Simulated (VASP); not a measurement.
# TiB2 (AlB2 type) (P6/mmm) in VASP: a series of runs, part 2 of 3

VASP 6.6.1. The steps go on from the part before.

**3. Single point, r2SCAN (5.28 Å³/atom)**

POSCAR reads:

```
TiB2
1.0
    2.6221727662      0.0000000000      0.0000000000
   -1.3110863831      2.2708682287      0.0000000000
    0.0000000000      0.0000000000      2.6588284394
Ti B
1 2
Direct
    0.0000000000      0.0000000000      0.0000000000
    0.3333333333      0.6666666667      0.5000000000
    0.6666666667      0.3333333333      0.5000000000
```

INCAR.step1 reads:

```
PREC     = Accurate       # precision mode
ENCUT    = 520            # plane-wave cutoff, eV
ISMEAR   = -1             # smearing method
SIGMA    = 0.08           # smearing width, eV
LREAL    = F              # projectors in reciprocal space
LASPH    = T              # aspherical terms in the spheres
NELM     = 80             # most SCF steps
NBANDS   = 16             # bands
GGA      = PE             # functional
ALGO     = Normal         # electronic algorithm
EDIFF    = 1E-4           # SCF threshold, eV
LWAVE    = T              # write WAVECAR
LCHARG   = F              # write CHGCAR
```

INCAR.step2 reads:

```
PREC     = Accurate       # precision mode
ENCUT    = 520            # plane-wave cutoff, eV
EDIFF    = 1E-6           # SCF threshold, eV
ISMEAR   = -1             # smearing method
SIGMA    = 0.08           # smearing width, eV
LREAL    = F              # projectors in reciprocal space
LASPH    = T              # aspherical terms in the spheres
NELM     = 80             # most SCF steps
ALGO     = Normal         # electronic algorithm
ISIF     = 2              # what is computed and relaxed
LWAVE    = F              # write WAVECAR
LCHARG   = F              # write CHGCAR
METAGGA  = R2SCAN         # meta-GGA
LMIXTAU  = T            
NBANDS   = 16             # bands
ISTART   = 1
```

KPOINTS reads:

```
Automatic mesh
0
Gamma
  12 12 10
```

Potentials or basis: VASP PAW PBE potentials, release 64 (Ti_sv, B).

The run is started by

```bash
> cat potpaw_PBE.64/Ti_sv/POTCAR potpaw_PBE.64/B/POTCAR > POTCAR
> cp INCAR.step1 INCAR
> mpirun -np 1 vasp_std > vasp.out
> cp INCAR.step2 INCAR
> mpirun -np 1 vasp_std > vasp.out
```

OUTCAR:

```text
PREC = Accurate
   ENCUT = 520
   EDIFF = 1E-6
   ISMEAR = -1
   LREAL = F
   LASPH = T
   NELM = 80
   ISIF = 2
   METAGGA = R2SCAN
   ISTART = 1

 ion  position               nearest neighbor table
   1  0.000  0.000  0.000-   2 2.01   3 2.01   2 2.01   3 2.01   3 2.01   3 2.01   2 2.01   2 2.01
                             3 2.01   3 2.01   2 2.01   2 2.01
   2  0.333  0.667  0.500-   3 1.51   3 1.51   3 1.51   1 2.01   1 2.01   1 2.01   1 2.01   1 2.01
                             1 2.01
   3  0.667  0.333  0.500-   2 1.51   2 1.51   2 1.51   1 2.01   1 2.01   1 2.01   1 2.01   1 2.01
                             1 2.01

  LATTYP: Found a hexagonal cell.
 ALAT       =     2.6221727662
 C/A-ratio  =     1.0139791221

  Lattice vectors:

 A1 = (   2.6221727662,   0.0000000000,   0.0000000000)
 A2 = (  -1.3110863831,   2.2708682287,   0.0000000000)
 A3 = (   0.0000000000,   0.0000000000,   2.6588284394)

Analysis of symmetry for initial positions (statically):
=====================================================================
 Subroutine PRICEL returns:
 Original cell was already a primitive cell.

 Routine SETGRP: Setting up the symmetry group for a
 hexagonal supercell.

 Subroutine GETGRP returns: Found 24 space group operations
 (whereof 24 operations were pure point group operations)
 out of a pool of 24 trial point group operations.

The static configuration has the point symmetry D_6h.

Analysis of symmetry for dynamics (positions and initial velocities):
=====================================================================
 Subroutine PRICEL returns:
 Original cell was already a primitive cell.

 Routine SETGRP: Setting up the symmetry group for a
 hexagonal supercell.

 Subroutine GETGRP returns: Found 24 space group operations
 (whereof 24 operations were pure point group operations)
[... 120 lines left out ...]
   EFERMI_NEDOS =   21; number of points for ismear=-14 and -15
   IALGO  =     38    algorithm
   IMIX   =      4    mixing-type and parameters
     AMIX     =   0.40;   BMIX     =  1.00
     AMIX_MAG =   1.60;   BMIX_MAG =  1.00
  volume/ion in A,a.u.               =       5.28        35.61
  Fermi-wavevector in a.u.,A,eV,Ry     =   1.708642  3.228866 39.721644  2.919458
  Thomas-Fermi vector in A             =   2.787273
   LORBIT       =      0    0 simple, 1 ext, 2 COOP (PROOUT), +10 PAW based schemes
   METAGGA = R2SCAN    functional components
   LHFCALC =     F    Hartree Fock is set to
   AEXX    =    0.0000 exact exchange contribution
   IVDW    =     0    specifies the selected vdW correction
   LEPSILON=     F    determine dielectric tensor
   LRPA    =     F    only Hartree local field effects (RPA)
 non-spin polarized calculation
  energy-cutoff  :      520.00
  volume of cell :       15.83
 maximum number of plane-waves:       442
 NGX is ok and might be reduce to    20
   NGX =  9   NGY =  9   NGZ =  9

 number of electron      18.0000003 magnetization

 Free energy of the ion-electron system (eV)
  ---------------------------------------------------
  ext. energy  EPLUGINS =         0.00000000
  ---------------------------------------------------
  free energy    TOTEN  =       -24.55267907 eV

  energy without entropy =      -24.54851780  energy(sigma->0) =      -24.55059843

 E-fermi :  16.1690     XC(G=0): -16.6361

 val. band max:       16.0322088447   @ k =   0.0833  -0.0000   0.3000
 cond. band min:      16.2136125915   @ k =   0.0833  -0.0000   0.5000
 fundamental gap:      0.1814037468
 Fermi energy:        16.1690424907

 k-point     1 :       0.0000    0.0000    0.0000
  band No.  band energies     occupation
      1     -41.9583      2.00000
      2     -17.1988      2.00000
      3     -16.4430      2.00000
      4     -16.4430      2.00000
      5      -0.3578      2.00000
      6      11.6277      2.00000
[... 433 lines left out ...]
      3     -17.0564      2.00000
      4     -16.7564      2.00000
      5       2.5457      2.00000
      6       7.7192      2.00000
[... 8 lines left out ...]
     15      30.3044      0.00000
     16      32.3084      0.00000

 [... further k-points ...]

------------------------ aborting loop because EDIFF is reached ----------------------------------------

  FORCE on cell =-STRESS in cart. coord.  units (eV):
  Direction    XX          YY          ZZ          XY          YZ          ZX
  --------------------------------------------------------------------------------------
  -------------------------------------------------------------------------------------
  Total       30.5750769     30.5750769     30.5590004      0.0000000      0.0000000      0.0000000
  in kB     3094.1017286   3094.1017287   3092.4748337      0.0000000      0.0000000      0.0000000
  external PRESSURE =    3093.5594303 kB  Pullay stress =       0.0000000 kB

 VOLUME and BASIS-vectors are now :
 -----------------------------------------------------------------------------
  energy-cutoff  :      520.00
  volume of cell :       15.83
      direct lattice vectors                 reciprocal lattice vectors
     2.622172766  0.000000000  0.000000000     0.381363125  0.220180103  0.000000000
    -1.311086383  2.270868229  0.000000000     0.000000000  0.440360206  0.000000000
     0.000000000  0.000000000  2.658828439     0.000000000  0.000000000  0.376105500

 POSITION                                       TOTAL-FORCE (eV/Angst)
 -----------------------------------------------------------------------------------
      0.00000      0.00000      0.00000        -0.000000      0.000000      0.000000
     -0.00000      1.51391      1.32941         0.000000      0.000000      0.000000
      1.31109      0.75696      1.32941        -0.000000     -0.000000      0.000000
 -----------------------------------------------------------------------------------
    total drift:                               -0.000000      0.000000      0.000000

  FREE ENERGIE OF THE ION-ELECTRON SYSTEM (eV)
  ---------------------------------------------------
  free  energy   TOTEN  =       -24.5526790689 eV

  energy  without entropy=      -24.5485177957  energy(sigma->0) =      -24.55059843
```

Wall time 2.6 min (1 thread of Intel Xeon 8259CL, shared host); peak memory 0.15 GiB.

What came out:

| Property | Result |
| --- | --- |
| Free energy | -24.5527 eV |
| Pressure | 309.4 GPa |
| Band gap on the k mesh | zero (bands 9 and 10 overlap by 1.60 eV) |

Levels at points of the mesh, in eV from the Fermi level:
| k point | band 7 | band 8 | band 9 | band 10 | band 11 | band 12 |
| --- | --- | --- | --- | --- | --- | --- |
| (0.00, 0.00, 0.00) | -4.54 | -3.66 | -1.31 | 3.92 | 3.92 | 7.46 |
| (0.50, 0.00, 0.00) | -4.66 | -4.06 | -4.05 | 2.80 | 5.13 | 5.76 |
| (0.00, 0.00, 0.50) | -0.89 | -0.89 | -0.81 | -0.81 | 0.71 | 0.71 |
| (0.50, 0.00, 0.50) | -7.39 | -6.15 | -2.57 | 5.67 | 5.70 | 9.17 |

Caveat: the cell stands under pressure; the PAW data sets were made with another functional, which shifts forces and pressure a little.

**4. Single point, r2SCAN**

This run uses another cell than the first one, of 6.13 Å³/atom.

POSCAR reads:

```
TiB2
1.0
    2.7446612370      0.0000000000      0.0000000000
   -1.3723306185      2.3769463561      0.0000000000
    0.0000000000      0.0000000000      2.8182286772
Ti B
1 2
Direct
    0.0000000000      0.0000000000      0.0000000000
    0.3333333333      0.6666666667      0.5000000000
    0.6666666667      0.3333333333      0.5000000000
```

INCAR.step1 reads:

```
PREC = Accurate
ENCUT = 520
ISMEAR = -1
SIGMA = 0.08
LREAL = False
LASPH = True
NELM = 80
NBANDS = 16
GGA = PE
ALGO = Normal
EDIFF = 1E-4
LWAVE = True
LCHARG = False
```

INCAR.step2 reads:

```
PREC = Accurate
ENCUT = 520
EDIFF = 1E-6
ISMEAR = -1
SIGMA = 0.08
LREAL = False
LASPH = True
NELM = 80
ALGO = Normal
ISIF = 2
LWAVE = False
LCHARG = True
METAGGA = R2SCAN
LMIXTAU = True
LELF = True
LVHAR = True
NBANDS = 16
ISTART = 1
```

KPOINTS reads:

```
regular mesh
0
Gamma
  12 12 10
```

Potentials or basis: VASP PAW PBE potentials, release 64 (Ti_sv, B).

The run is started by

```bash
> cat potpaw_PBE.64/Ti_sv/POTCAR potpaw_PBE.64/B/POTCAR > POTCAR
> cp INCAR.step1 INCAR
> mpirun -np 1 vasp_std > vasp.out
> cp INCAR.step2 INCAR
> mpirun -np 1 vasp_std > vasp.out
```

OUTCAR:

```text
PREC = Accurate
   ENCUT = 520
   EDIFF = 1E-6
   ISMEAR = -1
   LREAL = False
   LASPH = True
   NELM = 80
   ISIF = 2
   METAGGA = R2SCAN
   ISTART = 1

 ion  position               nearest neighbor table
   1  0.000  0.000  0.000-   2 2.12   3 2.12   2 2.12   3 2.12   3 2.12   3 2.12   2 2.12   2 2.12
                             3 2.12   3 2.12   2 2.12   2 2.12
   2  0.333  0.667  0.500-   3 1.58   3 1.58   3 1.58   1 2.12   1 2.12   1 2.12   1 2.12   1 2.12
                             1 2.12
   3  0.667  0.333  0.500-   2 1.58   2 1.58   2 1.58   1 2.12   1 2.12   1 2.12   1 2.12   1 2.12
                             1 2.12

  LATTYP: Found a hexagonal cell.
 ALAT       =     2.7446612370
 C/A-ratio  =     1.0268038325

  Lattice vectors:

 A1 = (   2.7446612370,   0.0000000000,   0.0000000000)
 A2 = (  -1.3723306185,   2.3769463561,   0.0000000000)
 A3 = (   0.0000000000,   0.0000000000,   2.8182286772)

Analysis of symmetry for initial positions (statically):
=====================================================================
 Subroutine PRICEL returns:
 Original cell was already a primitive cell.

 Routine SETGRP: Setting up the symmetry group for a
 hexagonal supercell.

 Subroutine GETGRP returns: Found 24 space group operations
 (whereof 24 operations were pure point group operations)
 out of a pool of 24 trial point group operations.

The static configuration has the point symmetry D_6h.

Analysis of symmetry for dynamics (positions and initial velocities):
=====================================================================
 Subroutine PRICEL returns:
 Original cell was already a primitive cell.

 Routine SETGRP: Setting up the symmetry group for a
 hexagonal supercell.

 Subroutine GETGRP returns: Found 24 space group operations
 (whereof 24 operations were pure point group operations)
 out of a pool of 24 trial point group operations.

The dynamic configuration has the point symmetry D_6h.

 Subroutine INISYM returns: Found 24 space group operations
 (whereof 24 operations are pure point group operations),
 and found     1 'primitive' translations

[... 118 lines left out ...]
  Fermi-wavevector in a.u.,A,eV,Ry     =   1.625565  3.071872 35.952851  2.642460
  Thomas-Fermi vector in A             =   2.718667
   LORBIT       =      0    0 simple, 1 ext, 2 COOP (PROOUT), +10 PAW based schemes
   METAGGA = R2SCAN    functional components
   LHFCALC =     F    Hartree Fock is set to
   AEXX    =    0.0000 exact exchange contribution
   IVDW    =     0    specifies the selected vdW correction
   LEPSILON=     F    determine dielectric tensor
   LRPA    =     F    only Hartree local field effects (RPA)
 non-spin polarized calculation
  energy-cutoff  :      520.00
  volume of cell :       18.39
 maximum number of plane-waves:       504
   NGX = 11   NGY = 11   NGZ = 11

 number of electron      17.9999998 magnetization

 Free energy of the ion-electron system (eV)
  ---------------------------------------------------
  ext. energy  EPLUGINS =         0.00000000
  ---------------------------------------------------
  free energy    TOTEN  =       -28.19005723 eV

  energy without entropy =      -28.18512172  energy(sigma->0) =      -28.18758948

 E-fermi :  14.1521     XC(G=0): -15.6892

 val. band max:       14.0716443468   @ k =   0.0833   0.0000   0.3000
 cond. band min:      14.2200620002   @ k =   0.1667   0.1667   0.2000
 fundamental gap:      0.1484176534
 Fermi energy:        14.1521003452

 k-point     1 :       0.0000    0.0000    0.0000
  band No.  band energies     occupation
      1     -44.3059      2.00000
      2     -19.6289      2.00000
      3     -19.0554      2.00000
      4     -19.0554      2.00000
      5      -1.9545      2.00000
      6      10.2067      2.00000
[... 433 lines left out ...]
      3     -19.5327      2.00000
      4     -19.2547      2.00000
      5       0.7382      2.00000
      6       5.9904      2.00000
[... 8 lines left out ...]
     15      26.1095      0.00000
     16      28.0501      0.00000

 [... further k-points ...]

------------------------ aborting loop because EDIFF is reached ----------------------------------------

  FORCE on cell =-STRESS in cart. coord.  units (eV):
  Direction    XX          YY          ZZ          XY          YZ          ZX
  --------------------------------------------------------------------------------------
  -------------------------------------------------------------------------------------
  Total       18.4357104     18.4357104     18.4583423     -0.0000000      0.0000000     -0.0000000
  in kB     1606.5198629   1606.5198630   1608.4920544     -0.0000000      0.0000000     -0.0000000
  external PRESSURE =    1607.1772601 kB  Pullay stress =       0.0000000 kB

 VOLUME and BASIS-vectors are now :
 -----------------------------------------------------------------------------
  energy-cutoff  :      520.00
  volume of cell :       18.39
      direct lattice vectors                 reciprocal lattice vectors
     2.744661237  0.000000000  0.000000000     0.364343689  0.210353927  0.000000000
    -1.372330618  2.376946356  0.000000000     0.000000000  0.420707854  0.000000000
     0.000000000  0.000000000  2.818228677     0.000000000  0.000000000  0.354832810

 POSITION                                       TOTAL-FORCE (eV/Angst)
 -----------------------------------------------------------------------------------
      0.00000      0.00000      0.00000         0.000000      0.000000      0.000000
     -0.00000      1.58463      1.40911         0.000000     -0.000000      0.000000
      1.37233      0.79232      1.40911        -0.000000      0.000000      0.000000
 -----------------------------------------------------------------------------------
    total drift:                               -0.000000      0.000000      0.000000

  FREE ENERGIE OF THE ION-ELECTRON SYSTEM (eV)
  ---------------------------------------------------
  free  energy   TOTEN  =       -28.1900572321 eV

  energy  without entropy=      -28.1851217249  energy(sigma->0) =      -28.18758948
```

OUTCAR.step1:

```text
PREC = Accurate
   ENCUT = 520
   ISMEAR = -1
   LREAL = False
   LASPH = True
   NELM = 80
[... 682 lines left out ...]
      0.00000      0.00000      0.00000         0.000000      0.000000      0.000000
     -0.00000      1.58463      1.40911        -0.000000      0.000000      0.000000
      1.37233      0.79232      1.40911         0.000000     -0.000000      0.000000
 -----------------------------------------------------------------------------------
    total drift:                               -0.000000      0.000000      0.000000

  FREE ENERGIE OF THE ION-ELECTRON SYSTEM (eV)
  ---------------------------------------------------
  free  energy   TOTEN  =       -21.6636431036 eV

  energy  without entropy=      -21.6582248341  energy(sigma->0) =      -21.66093397
```

Wall time 2.5 min (1 thread of Intel Xeon 8259CL, shared host); peak memory 0.16 GiB.

Results:

- Free energy: -28.1901 eV
- Pressure: 160.7 GPa
- Band gap on the k mesh: zero (bands 9 and 10 overlap by 1.10 eV)

Caveat: the cell stands under pressure; the PAW data sets were made with another functional, which shifts forces and pressure a little.

(Continued in part 3 of 3.)

The gap in the log of VASP goes by the Fermi energy; the results here count the filled bands.